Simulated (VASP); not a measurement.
# W32F (a cell with a defect) in VASP: further runs

The runs below take W32F (a cell with a defect) through single point, with PBE.

Program: VASP 6.6.1. These are calculated values, not measurements. Logs are shortened: lines on timing, memory, paths and dates and some standing lists are left out, and cuts for length are marked.

**1. The cell of the first run**

The cell holds a defect, 33 atoms: a = 9.006 Å, b = 9.006 Å, c = 9.006 Å, α = 60.00°, β = 60.00°, γ = 60.00°.

**2. Single point, PBE**

File INCAR:

```
SYSTEM = W32F
ALGO = Normal
EDIFF = 1E-6
ENCUT = 520
GGA = PE
ISIF = 2
ISMEAR = 1
LASPH = .True.
LCHARG = .False.
LREAL = Auto
LUSENCCL = .False.
LWAVE = .False.
NBANDS = 250
NELM = 100
PREC = Accurate
SIGMA = 0.1
```

File KPOINTS:

```
k-points
0
Gamma
  2 2 2
  0 0 0
```

File POSCAR:

```
W32F
1.0
    0.0000000000      6.3684112200      6.3684112200
    6.3684112200      0.0000000000      6.3684112200
    6.3684112200      6.3684112200      0.0000000000
W F
32 1
Direct
   -0.0071730607     -0.0029143847      0.0065347539
    0.1185144103      0.1227971111      0.1339305002
    0.2464436491      0.2506878788      0.2484796357
    0.3724272692      0.3763880687      0.3469373952
   -0.0035077823      0.0007373896      0.5034035789
    0.1212156334      0.1255181194      0.6260410740
    0.2237960852      0.2278297443      0.7835520238
    0.3724861536      0.3766003666      0.8824909080
   -0.0022316398      0.5013200137      0.0016993249
    0.1195067300      0.6295676993      0.1237691746
    0.2470953815      0.7510851349      0.2525786958
    0.3726244927      0.8802176565      0.3751241742
   -0.0019659534      0.5019708825      0.5016139646
    0.1114010976      0.6375141083      0.6303148244
    0.2476331923      0.7512947633      0.7518884749
    0.3720289752      0.8731181621      0.8790186919
    0.4971987346      0.0019496228      0.0017249200
    0.6255129203      0.1235362279      0.1237734928
    0.7469903145      0.2512943095      0.2524109145
    0.8759134433      0.3769381274      0.3751219759
    0.4977515412      0.0021393876      0.5015973984
    0.6334068044      0.1155644594      0.6303487418
    0.7471058064      0.2518097442      0.7519826900
    0.8688533621      0.3763570563      0.8789163116
    0.4982749842      0.5025009990     -0.0032245091
    0.6233604211      0.6276181550      0.1238937739
    0.7521654671      0.7563465727      0.2471413898
    0.8724953223      0.8766312047      0.3757865058
    0.5215018134      0.5256659604      0.4864192799
    0.6263096653      0.6306440274      0.6261953511
    0.7482886760      0.7524785750      0.7515942100
    0.8724956364      0.8763991217      0.8785362325
    0.3728407947      0.3767039246      0.5753884876
```

Potentials or basis: VASP PAW PBE potentials, release 64 (W_sv, F).

Launch:

```sh
$ cat potpaw_PBE.64/W_sv/POTCAR potpaw_PBE.64/F/POTCAR > POTCAR
$ mpirun -np 1 vasp_std > vasp.out
```

OUTCAR:

```text
SYSTEM = W32F
   EDIFF = 1E-6
   ENCUT = 520
   GGA = PE
   ISIF = 2
   ISMEAR = 1
   LASPH = .True.
   LREAL = Auto
   NELM = 100
   PREC = Accurate

 ion  position               nearest neighbor table
   1  0.993  0.997  0.007-  18 2.70  10 2.70  32 2.71  28 2.72   2 2.79  16 2.79  24 2.79   6 2.80
                             7 2.94  27 3.07  19 3.19  23 3.19  11 3.19  15 3.19
   2  0.119  0.123  0.134-   7 2.58   5 2.72   3 2.72  19 2.73  11 2.73   9 2.78  17 2.79   1 2.79
                            28 3.13  12 3.16  20 3.16  16 3.21  24 3.21   8 3.23
   3  0.246  0.251  0.248-   4 2.58   8 2.69   2 2.72  12 2.72  20 2.73   6 2.78  10 2.79  18 2.79
                             9 3.16  17 3.16   5 3.18  25 3.21  13 3.21  21 3.21
   4  0.372  0.376  0.347-  33 2.06   3 2.58  25 2.58  21 2.77  13 2.77  19 2.77  11 2.77  18 3.04
                            10 3.04   6 3.21  26 3.21   7 3.21  29 3.22  22 3.47  14 3.47
   5  0.996  0.001  0.503-  22 2.67  14 2.67   2 2.72   6 2.74  32 2.76  28 2.76  12 2.77  20 2.77
                            31 3.16  15 3.18  23 3.18   3 3.18  11 3.19  19 3.19
   6  0.121  0.126  0.626-   7 2.68   5 2.74  23 2.75  15 2.75  13 2.77  21 2.77   3 2.78   1 2.80
                            12 3.16  20 3.16  32 3.17   4 3.21  24 3.21  16 3.21
   7  0.224  0.228  0.784-  33 1.97   2 2.58  16 2.62  24 2.62   6 2.68   8 2.93   1 2.94  22 3.02
                            14 3.02  17 3.15   9 3.15   4 3.21  21 3.25  13 3.25
   8  0.372  0.377  0.882-  25 2.69   3 2.69  23 2.76  17 2.76  15 2.76   9 2.76  29 2.92   7 2.93
                            10 3.15  18 3.15   2 3.23  30 3.23  22 3.27  14 3.27
   9  0.998  0.501  0.002-  14 2.73  10 2.74  20 2.75  26 2.75   8 2.76  32 2.76  24 2.77   2 2.78
[... 32 lines left out ...]
                            23 3.16  15 3.16  31 3.18   3 3.21  19 3.21  11 3.21
  26  0.623  0.628  0.124-  29 2.68  31 2.74  17 2.75   9 2.75  11 2.77  19 2.77  25 2.77  27 2.80
                            16 3.16  24 3.16  32 3.17   4 3.21  20 3.21  12 3.21
  27  0.752  0.756  0.247-  18 2.70  10 2.70  32 2.71  28 2.72  30 2.79  20 2.79  12 2.79  26 2.80
                            29 2.94   1 3.07  21 3.19  13 3.19  17 3.19   9 3.19
  28  0.872  0.877  0.376-   1 2.72  27 2.72  11 2.75  13 2.76  19 2.76  21 2.76   5 2.76  31 2.76
                            30 3.13   2 3.13  14 3.14  22 3.14  18 3.18  10 3.18
  29  0.522  0.526  0.486-  33 1.97  30 2.58  20 2.62  12 2.62  26 2.68   8 2.92  27 2.94  22 3.02
                            14 3.02  15 3.14  23 3.14   4 3.22  11 3.25  19 3.25
  30  0.626  0.631  0.626-  29 2.58  31 2.72  25 2.73  21 2.73  13 2.73  15 2.79  23 2.79  27 2.79
                            28 3.13  24 3.15  16 3.16  12 3.21  20 3.21   8 3.23
  31  0.748  0.752  0.752-  22 2.67  14 2.67  30 2.72  26 2.74  32 2.76  28 2.76  24 2.77  16 2.77
                             5 3.16   9 3.18  17 3.18  25 3.18  13 3.19  21 3.19
  32  0.872  0.876  0.879-  27 2.71   1 2.71  31 2.76   9 2.76   5 2.76  15 2.76  17 2.76  23 2.76
                            14 3.10  22 3.10  10 3.13  18 3.14   6 3.17  26 3.17
  33  0.373  0.377  0.575-  29 1.97   7 1.97   4 2.06  22 2.40  14 2.40

  LATTYP: Found a face centered cubic cell.
 ALAT       =    12.7368224400

  Lattice vectors:

 A1 = (   0.0000000000,   6.3684112200,   6.3684112200)
 A2 = (   6.3684112200,   0.0000000000,   6.3684112200)
 A3 = (   6.3684112200,   6.3684112200,   0.0000000000)

Analysis of symmetry for initial positions (statically):
=====================================================================
 Subroutine PRICEL returns:
 Original cell was already a primitive cell.

 Routine SETGRP: Setting up the symmetry group for a
 face centered cubic supercell.

 Subroutine GETGRP returns: Found  1 space group operations
 (whereof  1 operations were pure point group operations)
 out of a pool of 48 trial point group operations.

The static configuration has the point symmetry C_1 .

Analysis of symmetry for dynamics (positions and initial velocities):
=====================================================================
 Subroutine PRICEL returns:
 Original cell was already a primitive cell.

 Routine SETGRP: Setting up the symmetry group for a
 face centered cubic supercell.

 Subroutine GETGRP returns: Found  1 space group operations
 (whereof  1 operations were pure point group operations)
 out of a pool of 48 trial point group operations.

The dynamic configuration has the point symmetry C_1 .

 Subroutine INISYM returns: Found  1 space group operations
 (whereof  1 operations are pure point group operations),
 and found     1 'primitive' translations

----------------------------------------------------------------------------------------

                                     Primitive cell

  volume of cell :     516.5630

  direct lattice vectors                    reciprocal lattice vectors
     0.000000000  6.368411220  6.368411220    -0.078512518  0.078512518  0.078512518
     6.368411220  0.000000000  6.368411220     0.078512518 -0.078512518  0.078512518
     6.368411220  6.368411220  0.000000000     0.078512518  0.078512518 -0.078512518
[... 88 lines left out ...]
     0.039256259  0.039256259 -0.039256259     0.000000000  0.000000000  0.500000000

  Length of vectors
     0.067993835  0.067993835  0.067993835

  Shift w.r.t. Gamma in fractional coordinates (k-lattice)
     0.000000000  0.000000000  0.000000000

 Subroutine IBZKPT returns following result:
 ===========================================

 Found      8 irreducible k-points:

 Following reciprocal coordinates:
            Coordinates               Weight
  0.000000  0.000000  0.000000      1.000000
  0.500000  0.000000  0.000000      1.000000
  0.000000  0.500000  0.000000      1.000000
  0.000000  0.000000  0.500000      1.000000
  0.500000  0.500000  0.500000      1.000000
  0.500000  0.500000  0.000000      1.000000
  0.000000  0.500000  0.500000      1.000000
  0.500000  0.000000  0.500000      1.000000
   k-points           NKPTS =      8   k-points in BZ     NKDIM =      8   number of bands    NBANDS=    250
   number of dos      NEDOS =    301   number of ions     NIONS =     33
   total plane-waves  NPLWV = 343000
   dimension x,y,z NGX =    70 NGY =   70 NGZ =   70
   dimension x,y,z NGXF=   140 NGYF=  140 NGZF=  140
   ions per type =              32   1
   NGX,Y,Z   is equivalent  to a cutoff of  12.92, 12.92, 12.92 a.u.
   NGXF,Y,Z  is equivalent  to a cutoff of  25.84, 25.84, 25.84 a.u.
 SYSTEM =  W32F
   PREC   = accura    normal or accurate (medium, high low for compatibility)
   ISTART =      0    job   : 0-new  1-cont  2-samecut
   ICHARG =      2    charge: 1-file 2-atom 10-const
   ISPIN  =      1    spin polarized calculation?
   LNONCOLLINEAR =      F non collinear calculations
   LSORBIT =      F    spin-orbit coupling
   LASPH  =      T    aspherical Exc in radial PAW
   ENCUT  =  520.0 eV  38.22 Ry    6.18 a.u.  16.75 16.75 16.75*2*pi/ulx,y,z
   NELM   =    100;   NELMIN=  2; NELMDL= -5     # of ELM steps
   EDIFF  = 0.1E-05   stopping-criterion for ELM
   LREAL  =      T    real-space projection
   EDIFFG = 0.1E-04   stopping-criterion for IOM
   NSW    =      0    number of steps for IOM
[... 5 lines left out ...]
   TEBEG  =    0.0;   TEEND  =   0.0 temperature during run
   PSTRESS=    0.0 pullay stress
   NELECT =     455.0000    total number of electrons
   NUPDOWN=      -1.0000    fix difference up-down
   EMIN   =  10.00;   EMAX   =-10.00  energy-range for DOS
   EFERMI =   0.00;   METHOD = LEGACY
   ISMEAR =     1;   SIGMA  =   0.10  broadening in eV -4-tet -1-fermi 0-gaus
   EFERMI_NEDOS =   21; number of points for ismear=-14 and -15
   IALGO  =     38    algorithm
   IMIX   =      4    mixing-type and parameters
     AMIX     =   0.40;   BMIX     =  1.00
     AMIX_MAG =   1.60;   BMIX_MAG =  1.00
  volume/ion in A,a.u.               =      15.65       105.63
  Fermi-wavevector in a.u.,A,eV,Ry     =   1.569294  2.965535 33.506828  2.462682
  Thomas-Fermi vector in A             =   2.671197
   LORBIT       =      0    0 simple, 1 ext, 2 COOP (PROOUT), +10 PAW based schemes
   GGA     = PE    functional components
   LHFCALC =     F    Hartree Fock is set to
   AEXX    =    0.0000 exact exchange contribution
   IVDW    =     0    specifies the selected vdW correction
   LEPSILON=     F    determine dielectric tensor
   LRPA    =     F    only Hartree local field effects (RPA)
 non-spin polarized calculation
 Methfessel and Paxton  Order N= 1 SIGMA  =   0.10
  energy-cutoff  :      520.00
  volume of cell :      516.56
 maximum number of plane-waves:     13960
 NGX is ok and might be reduce to    70

 number of electron     455.0000012 magnetization

 Free energy of the ion-electron system (eV)
  ---------------------------------------------------
  ext. energy  EPLUGINS =         0.00000000
  ---------------------------------------------------
  free energy    TOTEN  =      -413.46180203 eV

  energy without entropy =     -413.45408017  energy(sigma->0) =     -413.45922808

 E-fermi :  11.3784     XC(G=0): -13.5849

 val. band max:       11.3451323482   @ k =   0.0000   0.5000   0.5000
 cond. band min:      11.3833721730   @ k =   0.5000   0.5000   0.5000
 fundamental gap:      0.0382398248
 Fermi energy:        11.3783883458

 k-point     1 :       0.0000    0.0000    0.0000
  band No.  band energies     occupation
      1     -62.9335      2.00000
      2     -62.9276      2.00000
      3     -62.8822      2.00000
      4     -62.8529      2.00000
      5     -62.8420      2.00000
      6     -62.7630      2.00000
[... 1925 lines left out ...]
    238      12.4074     -0.00000
    239      12.4373     -0.00000
 [bands above 239 left out]

------------------------ aborting loop because EDIFF is reached ----------------------------------------

  FORCE on cell =-STRESS in cart. coord.  units (eV):
  Direction    XX          YY          ZZ          XY          YZ          ZX
  --------------------------------------------------------------------------------------
  -------------------------------------------------------------------------------------
  Total       18.8305919     18.8021903     29.0721307      3.7480581      0.0792664      0.0857000
  in kB       58.4051658     58.3170753     90.1704325     11.6250173      0.2458537      0.2658082
  external PRESSURE =      68.9642245 kB  Pullay stress =       0.0000000 kB

 VOLUME and BASIS-vectors are now :
 -----------------------------------------------------------------------------
  energy-cutoff  :      520.00
  volume of cell :      516.56
      direct lattice vectors                 reciprocal lattice vectors
     0.000000000  6.368411220  6.368411220    -0.078512518  0.078512518  0.078512518
     6.368411220  0.000000000  6.368411220     0.078512518 -0.078512518  0.078512518
     6.368411220  6.368411220  0.000000000     0.078512518  0.078512518 -0.078512518

 POSITION                                       TOTAL-FORCE (eV/Angst)
 -----------------------------------------------------------------------------------
      6.39147      6.36435     12.67258        -0.013402      0.000705      0.000750
      1.63495      1.60767      1.53677        -0.010341     -0.000830      0.002589
      3.17890      3.15187      3.16594        -0.007179     -0.004459     -0.003335
      4.60643      4.58121      4.76876        -0.058820     -0.067785      0.010615
      3.21058      9.55195      6.35077        -0.000924      0.000549     -0.000766
      4.78624      4.75884      1.57130        -0.012109     -0.003541      0.006637
[... 25 lines left out ...]
     11.17615     11.15129     11.13768         0.004639     -0.020297      0.008517
      6.06332      6.03871      4.77341         0.000180      0.004888     -0.003726
 -----------------------------------------------------------------------------------
    total drift:                                0.015140     -0.004487     -0.001690

  FREE ENERGIE OF THE ION-ELECTRON SYSTEM (eV)
  ---------------------------------------------------
  free  energy   TOTEN  =      -413.4618020284 eV

  energy  without entropy=     -413.4540801735  energy(sigma->0) =     -413.45922808
```

It took 4.8 min on 1 × NVIDIA H100 80GB with 1 thread of AMD EPYC 7R13 (Zen 3), shared host; peak memory 2 GiB.

Results:

- Free energy: -413.4618 eV
- Pressure: 6.9 GPa
- Largest force: 0.181 eV/Å
- Band gap on the k mesh: zero (an odd number of electrons rules out a gap without spin polarisation)

Forces in eV/Å, atoms in the order of the input:
```
W   -0.013  0.001  0.001
W   -0.010 -0.001  0.003
W   -0.007 -0.004 -0.003
W   -0.059 -0.068  0.011
W   -0.001  0.001 -0.001
W   -0.012 -0.004  0.007
W    0.055  0.038 -0.168
W    0.000 -0.004 -0.004
W    0.007  0.007  0.001
W    0.001  0.009 -0.003
W   -0.005 -0.002 -0.004
W    0.007 -0.004  0.013
W   -0.001 -0.002 -0.006
W    0.005 -0.002  0.007
W    0.001  0.004 -0.002
W   -0.017  0.013  0.000
W    0.004  0.003 -0.005
W    0.022 -0.011 -0.002
W    0.013  0.001 -0.015
W   -0.012  0.020  0.015
W    0.010  0.004  0.006
W   -0.008  0.001  0.001
W   -0.004 -0.009  0.000
W    0.005 -0.001 -0.001
W   -0.012 -0.011  0.008
W   -0.004  0.002  0.015
W   -0.002  0.005 -0.021
W    0.005  0.003 -0.004
W    0.016  0.005  0.134
W    0.006  0.019  0.012
W    0.008  0.004  0.002
W    0.005 -0.020  0.009
F    0.000  0.005 -0.004
```

Stress tensor (GPa, compression positive):
```
5.84 1.16 0.03
1.16 5.83 0.02
0.03 0.02 9.02
```

Levels at points of the mesh, in eV from the Fermi level:
```tsv
k point	band 224	band 225	band 226	band 227	band 228	band 229	band 230	band 231
(0.00, 0.00, 0.00)	-0.55	-0.44	-0.36	0.05	0.14	0.53	0.55	0.57
(0.50, 0.00, 0.00)	-0.90	-0.68	-0.15	-0.04	0.16	0.19	0.32	0.37
(0.00, 0.50, 0.00)	-0.90	-0.68	-0.15	-0.04	0.16	0.19	0.32	0.37
(0.00, 0.00, 0.50)	-1.01	-0.57	-0.22	0.01	0.15	0.26	0.31	0.37
(0.50, 0.50, 0.50)	-1.01	-0.58	-0.23	0.01	0.15	0.26	0.32	0.38
(0.50, 0.50, 0.00)	-0.68	-0.57	-0.48	-0.45	-0.06	0.04	0.07	0.17
(0.00, 0.50, 0.50)	-0.72	-0.60	-0.52	-0.39	-0.36	-0.06	-0.03	0.18
(0.50, 0.00, 0.50)	-0.72	-0.60	-0.52	-0.39	-0.36	-0.06	-0.03	0.18
```

Caveat: the k points lie up to 0.43 Å⁻¹ apart, too coarse for converged energies and pressures of a metal; spin-orbit coupling is left out, which moves the levels of the heavy elements.

(Continued in part 2 of 2.)

The gap in the log of VASP goes by the Fermi energy; the results here count the filled bands.